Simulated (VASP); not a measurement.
# InSb in VASP: notebook

Runs on InSb. Level: PBE+D3(BJ). Tasks: single point.

Everything below comes from runs of VASP 6.6.1. Logs are shortened: lines on timing, memory, paths and dates and some standing lists are left out, and cuts for length are marked.

### 1 The cell of the first run

The cell holds a slab with vacuum, 4 atoms: a = 4.645 Å, b = 4.645 Å, c = 19.049 Å, α = 90.00°, β = 90.00°, γ = 120.00°.

### 2 Single point, PBE+D3(BJ)

INCAR reads:

```
ALGO = Normal
DIPOL = 0.5 0.5 0.385
EDIFF = 1E-6
ENCUT = 400
GGA = PE
GGA_COMPAT = False
IDIPOL = 3
ISIF = 2
ISMEAR = 0
IVDW = 12
LASPH = True
LCHARG = False
LDIPOL = True
LREAL = False
LWAVE = False
NBANDS = 26
NELM = 120
NELMDL = -8
PREC = Accurate
SIGMA = 0.05
```

KPOINTS reads:

```
k-points
0
Gamma
  6 6 1
```

POSCAR reads:

```
InSb
1.0
    4.6453220799      0.0000000000      0.0000000000
   -2.3226610400      4.0229669299      0.0000000000
    0.0000000000      0.0000000000     19.0491156800
In Sb
2 2
Direct
    0.3333333333      0.6666666667      0.2768925303
    1.3333333333      0.6666666667      0.5327867104
    0.6666666667      0.3333333333      0.2362314385
    1.0000000000      1.0000000000      0.4921256187
```

Potentials or basis: VASP PAW PBE potentials, release 64 (In_d, Sb).

Started as:

```sh
$ cat potpaw_PBE.64/In_d/POTCAR potpaw_PBE.64/Sb/POTCAR > POTCAR
$ mpirun -np 1 vasp_std > vasp.out
```

OUTCAR:

```text
EDIFF = 1E-6
   ENCUT = 400
   GGA = PE
   ISIF = 2
   ISMEAR = 0
   IVDW = 12
   LASPH = True
   LREAL = False
   NELM = 120
   NELMDL = -8
   PREC = Accurate
 IVDW          = 12

 ion  position               nearest neighbor table
   1  0.333  0.667  0.277-   3 2.79   3 2.79   3 2.79
   2  0.333  0.667  0.533-   4 2.79   4 2.79   4 2.79
   3  0.667  0.333  0.236-   1 2.79   1 2.79   1 2.79
   4  0.000  0.000  0.492-   2 2.79   2 2.79   2 2.79

  LATTYP: Found a hexagonal cell.
 ALAT       =     4.6453220799
 C/A-ratio  =     4.1007093485

  Lattice vectors:

 A1 = (   4.6453220799,   0.0000000000,   0.0000000000)
 A2 = (  -2.3226610400,   4.0229669299,   0.0000000000)
 A3 = (   0.0000000000,   0.0000000000,  19.0491156800)

Analysis of symmetry for initial positions (statically):
=====================================================================
 Subroutine PRICEL returns:
 Original cell was already a primitive cell.

 Routine SETGRP: Setting up the symmetry group for a
 hexagonal supercell.

 Subroutine GETGRP returns: Found  6 space group operations
 (whereof  6 operations were pure point group operations)
 out of a pool of 24 trial point group operations.

The static configuration has the point symmetry C_3v.

Analysis of symmetry for dynamics (positions and initial velocities):
=====================================================================
 Subroutine PRICEL returns:
 Original cell was already a primitive cell.

 Routine SETGRP: Setting up the symmetry group for a
 hexagonal supercell.

 Subroutine GETGRP returns: Found  6 space group operations
 (whereof  6 operations were pure point group operations)
 out of a pool of 24 trial point group operations.

The dynamic configuration has the point symmetry C_3v.

 Subroutine INISYM returns: Found  6 space group operations
 (whereof  6 operations are pure point group operations),
 and found     1 'primitive' translations

----------------------------------------------------------------------------------------

                                     Primitive cell

  volume of cell :     355.9894

  direct lattice vectors                    reciprocal lattice vectors
     4.645322080  0.000000000  0.000000000     0.215270326  0.124286381  0.000000000
    -2.322661040  4.022966930  0.000000000     0.000000000  0.248572762  0.000000000
     0.000000000  0.000000000 19.049115680     0.000000000  0.000000000  0.052495875

  length of vectors
     4.645322080  4.645322080 19.049115680     0.248572762  0.248572762  0.052495875

  position of ions in fractional coordinates (direct lattice)
     0.333333333  0.666666667  0.276892530
     0.333333333  0.666666667  0.532786710
     0.666666667  0.333333333  0.236231438
     0.000000000  0.000000000  0.492125619

  ion indices of the primitive-cell ions
   primitive index   ion index
                 1           1
                 2           2
                 3           3
                 4           4

----------------------------------------------------------------------------------------

 KPOINTS: k-points

Automatic generation of k-mesh.
 Grid dimensions read from file:
 generate k-points for:    6    6    1

 Generating k-lattice:

  Cartesian coordinates                     Fractional coordinates (reciprocal lattice)
     0.035878388  0.020714397  0.000000000     0.166666667  0.000000000  0.000000000
     0.000000000  0.041428794  0.000000000     0.000000000  0.166666667  0.000000000
     0.000000000  0.000000000  0.052495875     0.000000000  0.000000000  1.000000000

  Length of vectors
     0.041428794  0.041428794  0.052495875

  Shift w.r.t. Gamma in fractional coordinates (k-lattice)
     0.000000000  0.000000000  0.000000000

 Subroutine IBZKPT returns following result:
 ===========================================

 Found      7 irreducible k-points:

 Following reciprocal coordinates:
            Coordinates               Weight
  0.000000  0.000000  0.000000      1.000000
  0.166667 -0.000000  0.000000      6.000000
  0.333333  0.000000  0.000000      6.000000
  0.500000  0.000000  0.000000      3.000000
  0.166667  0.166667  0.000000      6.000000
  0.333333  0.166667  0.000000     12.000000
  0.333333  0.333333  0.000000      2.000000
   k-points           NKPTS =      7   k-points in BZ     NKDIM =      7   number of bands    NBANDS=     26
   number of dos      NEDOS =    301   number of ions     NIONS =      4
   total plane-waves  NPLWV = 113400
   dimension x,y,z NGX =    30 NGY =   30 NGZ =  126
   dimension x,y,z NGXF=    60 NGYF=   60 NGZF=  252
   ions per type =               2   2
   NGX,Y,Z   is equivalent  to a cutoff of  10.74, 10.74, 11.00 a.u.
   NGXF,Y,Z  is equivalent  to a cutoff of  21.47, 21.47, 21.99 a.u.
 SYSTEM =  unknown system
   PREC   = accura    normal or accurate (medium, high low for compatibility)
   ISTART =      0    job   : 0-new  1-cont  2-samecut
   ICHARG =      2    charge: 1-file 2-atom 10-const
   ISPIN  =      1    spin polarized calculation?
   LNONCOLLINEAR =      F non collinear calculations
   LSORBIT =      F    spin-orbit coupling
   LASPH  =      T    aspherical Exc in radial PAW
   ENCUT  =  400.0 eV  29.40 Ry    5.42 a.u.   7.58  7.58 31.06*2*pi/ulx,y,z
   NELM   =    120;   NELMIN=  2; NELMDL= -8     # of ELM steps
   EDIFF  = 0.1E-05   stopping-criterion for ELM
   LREAL  =      F    real-space projection
   EDIFFG = 0.1E-04   stopping-criterion for IOM
   NSW    =      0    number of steps for IOM
   IBRION =     -1    ionic relax: 0-MD 1-quasi-New 2-CG
   NFREE  =      0    steps in history (QN), initial steepest desc. (CG)
   ISIF   =      2    stress and relaxation
   ISYM   =      2    0-nonsym 1-usesym 2-fastsym
   POTIM  = 0.5000    time-step for ionic-motion
   TEBEG  =    0.0;   TEEND  =   0.0 temperature during run
   PSTRESS=    0.0 pullay stress
   NELECT =      36.0000    total number of electrons
   NUPDOWN=      -1.0000    fix difference up-down
   EMIN   =  10.00;   EMAX   =-10.00  energy-range for DOS
   EFERMI =   0.00;   METHOD = LEGACY
   ISMEAR =     0;   SIGMA  =   0.05  broadening in eV -4-tet -1-fermi 0-gaus
   EFERMI_NEDOS =   21; number of points for ismear=-14 and -15
   IALGO  =     38    algorithm
   IMIX   =      4    mixing-type and parameters
     AMIX     =   0.40;   BMIX     =  1.00
     AMIX_MAG =   1.60;   BMIX_MAG =  1.00
  volume/ion in A,a.u.               =      89.00       600.58
  Fermi-wavevector in a.u.,A,eV,Ry     =   0.762717  1.441326  7.915011  0.581737
  Thomas-Fermi vector in A             =   1.862240
   LORBIT       =      0    0 simple, 1 ext, 2 COOP (PROOUT), +10 PAW based schemes
   GGA     = PE    functional components
   LHFCALC =     F    Hartree Fock is set to
   AEXX    =    0.0000 exact exchange contribution
   IVDW    =    12    specifies the selected vdW correction
   LEPSILON=     F    determine dielectric tensor
   LRPA    =     F    only Hartree local field effects (RPA)
 non-spin polarized calculation
 Gauss-broadening in eV      SIGMA  =   0.05
  energy-cutoff  :      400.00
  volume of cell :      355.99
 maximum number of plane-waves:      6493
   NGX = 15   NGY = 15   NGZ = 63

 number of electron      36.0000015 magnetization

 dipolmoment           0.000000      0.000000     -0.129773 electrons x Angstroem

 Free energy of the ion-electron system (eV)
  ---------------------------------------------------
  ext. energy  EPLUGINS =         0.00000000
  ---------------------------------------------------
  free energy    TOTEN  =       -12.40588473 eV

  energy without entropy =      -12.40576456  energy(sigma->0) =      -12.40582465

 E-fermi :  -0.8103     XC(G=0):  -4.2041

 val. band max:       -0.9000006025   @ k =   0.0000   0.0000   0.0000
 cond. band min:      -0.7294824069   @ k =   0.0000   0.0000   0.0000
 fundamental gap:      0.1705181956
 Fermi energy:        -0.8102731568

 k-point     1 :       0.0000    0.0000    0.0000
  band No.  band energies     occupation
      1     -15.7006      2.00000
      2     -15.6364      2.00000
      3     -15.6364      2.00000
      4     -15.5614      2.00000
      5     -15.5614      2.00000
      6     -15.1259      2.00000
[... 18 lines left out ...]
     25       3.2120      0.00000
     26       3.2120      0.00000

 k-point     2 :       0.1667   -0.0000    0.0000
  band No.  band energies     occupation
      1     -15.6959      2.00000
      2     -15.6424      2.00000
      3     -15.6355      2.00000
      4     -15.5641      2.00000
      5     -15.5556      2.00000
      6     -15.1212      2.00000
[... 18 lines left out ...]
     25       3.3709      0.00000
     26       3.4751      0.00000

 k-point     3 :       0.3333    0.0000    0.0000
  band No.  band energies     occupation
      1     -15.6886      2.00000
      2     -15.6523      2.00000
      3     -15.6345      2.00000
      4     -15.5694      2.00000
      5     -15.5431      2.00000
      6     -15.1139      2.00000
[... 18 lines left out ...]
     25       4.5154      0.00000
     26       4.5394      0.00000

 k-point     4 :       0.5000    0.0000    0.0000
  band No.  band energies     occupation
      1     -15.6870      2.00000
      2     -15.6553      2.00000
      3     -15.6342      2.00000
      4     -15.5720      2.00000
      5     -15.5365      2.00000
      6     -15.1122      2.00000
[... 18 lines left out ...]
     25       4.7588      0.00000
     26       5.0652      0.00000

 k-point     5 :       0.1667    0.1667    0.0000
  band No.  band energies     occupation
      1     -15.6892      2.00000
      2     -15.6503      2.00000
      3     -15.6352      2.00000
      4     -15.5674      2.00000
      5     -15.5472      2.00000
      6     -15.1145      2.00000
[... 18 lines left out ...]
     25       3.6613      0.00000
     26       4.1259      0.00000

 k-point     6 :       0.3333    0.1667    0.0000
  band No.  band energies     occupation
      1     -15.6834      2.00000
      2     -15.6566      2.00000
      3     -15.6357      2.00000
      4     -15.5704      2.00000
      5     -15.5391      2.00000
      6     -15.1086      2.00000
[... 18 lines left out ...]
     25       4.2517      0.00000
     26       4.8580      0.00000

 k-point     7 :       0.3333    0.3333    0.0000
  band No.  band energies     occupation
      1     -15.6780      2.00000
      2     -15.6601      2.00000
      3     -15.6372      2.00000
      4     -15.5698      2.00000
      5     -15.5389      2.00000
      6     -15.1030      2.00000
[... 18 lines left out ...]
     25       4.4756      0.00000
     26       4.7559      0.00000

------------------------ aborting loop because EDIFF is reached ----------------------------------------

 vacuum level on the upper side and lower side of the slab       (xc-potential included)        -0.612         0.602

 Edisp (eV)   -0.74527

 E8    (eV) :    -0.3674

  FORCE on cell =-STRESS in cart. coord.  units (eV):
  Direction    XX          YY          ZZ          XY          YZ          ZX
  --------------------------------------------------------------------------------------
  -------------------------------------------------------------------------------------
  Total      -0.16083    -0.16083    -0.74477     0.00000     0.00000     0.00000
  in kB      -0.72385    -0.72385    -3.35195     0.00000     0.00000     0.00000
  external pressure =       -1.60 kB  Pullay stress =        0.00 kB

 VOLUME and BASIS-vectors are now :
 -----------------------------------------------------------------------------
  energy-cutoff  :      400.00
  volume of cell :      355.99
      direct lattice vectors                 reciprocal lattice vectors
     4.645322080  0.000000000  0.000000000     0.215270326  0.124286381  0.000000000
    -2.322661040  4.022966930  0.000000000     0.000000000  0.248572762  0.000000000
     0.000000000  0.000000000 19.049115680     0.000000000  0.000000000  0.052495875

 POSITION                                       TOTAL-FORCE (eV/Angst)
 -----------------------------------------------------------------------------------
     -0.00000      2.68198      5.27456         0.000000      0.000000      0.139034
     -0.00000      2.68198     10.14912         0.000000      0.000000     -0.007952
      2.32266      1.34099      4.50000        -0.000000      0.000000      0.026105
      0.00000      0.00000      9.37456         0.000000     -0.000000     -0.157187
 -----------------------------------------------------------------------------------
    total drift:                                0.000000      0.000000     -0.001105

  FREE ENERGIE OF THE ION-ELECTRON SYSTEM (eV)
  ---------------------------------------------------
  free  energy   TOTEN  =       -13.1511537989 eV

  energy  without entropy=      -13.1510336294  energy(sigma->0) =      -13.15109371

 vacuum level on the upper side and lower side of the slab         2.943         4.192
```

It took 85 s on 1 thread of Intel Xeon (Emerald Rapids), shared host; peak memory 0.34 GiB.

Results:

| Quantity | Value |
| --- | --- |
| Free energy | -13.1512 eV |
| Largest force | 0.157 eV/Å |
| Band gap on the k mesh | 0.17 eV |
| Dispersion energy per atom | -0.186 eV |

Forces in eV/Å, atoms in the order of the input:
```
In   0.000  0.000  0.139
In   0.000  0.000 -0.008
Sb   0.000  0.000  0.026
Sb   0.000  0.000 -0.157
```

Caveat: semilocal functionals underestimate gaps, and a narrow one can read as zero; spin-orbit coupling is left out, which moves the levels of the heavy elements.

### 3 Single point, PBE+D3(BJ)

INCAR reads:

```
PREC = Accurate
ENCUT = 400
EDIFF = 1E-6
ISMEAR = 0
SIGMA = 0.05
LREAL = False
LASPH = True
NELM = 120
ALGO = Normal
ISIF = 2
LWAVE = False
LCHARG = False
LDIPOL = True
IDIPOL = 3
DIPOL = 0.5 0.5 0.385
GGA = PE
IVDW = 12
NBANDS = 26
GGA_COMPAT = False
NELMDL = -8
```

KPOINTS reads:

```
regular mesh
0
Gamma
  6 6 1
```

POSCAR reads:

```
InSb
1.0
    4.6453220799      0.0000000000      0.0000000000
   -2.3226610400      4.0229669299      0.0000000000
    0.0000000000      0.0000000000     19.0491156800
In Sb
2 2
Direct
    0.3333333333      0.6666666667      0.2768925303
    0.6666666667      0.3333333333      0.5327867104
    0.6666666667      0.3333333333      0.2362314385
    0.3333333333      0.6666666667      0.4921256187
```

Potentials or basis: VASP PAW PBE potentials, release 64 (In_d, Sb).

Started as:

```sh
$ cat potpaw_PBE.64/In_d/POTCAR potpaw_PBE.64/Sb/POTCAR > POTCAR
$ mpirun -np 1 vasp_std > vasp.out
```

Run time: 2.5 min. Hardware: 1 thread of Intel Xeon 8481C, shared host; peak memory 0.34 GiB.

It converged, with:

```
Free energy                : -13.1821 eV
Largest force              : 0.252 eV/Å
Band gap on the k mesh     : 0.04 eV
Dispersion energy per atom : -0.186 eV
```

Forces in eV/Å, atoms in the order of the input:
```
In   0.000  0.000  0.252
In   0.000  0.000 -0.095
Sb   0.000  0.000 -0.042
Sb   0.000  0.000 -0.115
```

Levels at points of the mesh, in eV from the valence-band top:
```
           k point  band 16  band 17  band 18  band 19  band 20  band 21
(0.00, 0.00, 0.00)    -0.76     0.00     0.00     0.04     0.74     1.97
(0.50, 0.00, 0.00)    -1.46    -1.16    -0.43     0.38     1.46     1.58
```

Caveat: semilocal functionals underestimate gaps, and a narrow one can read as zero; spin-orbit coupling is left out, which moves the levels of the heavy elements.
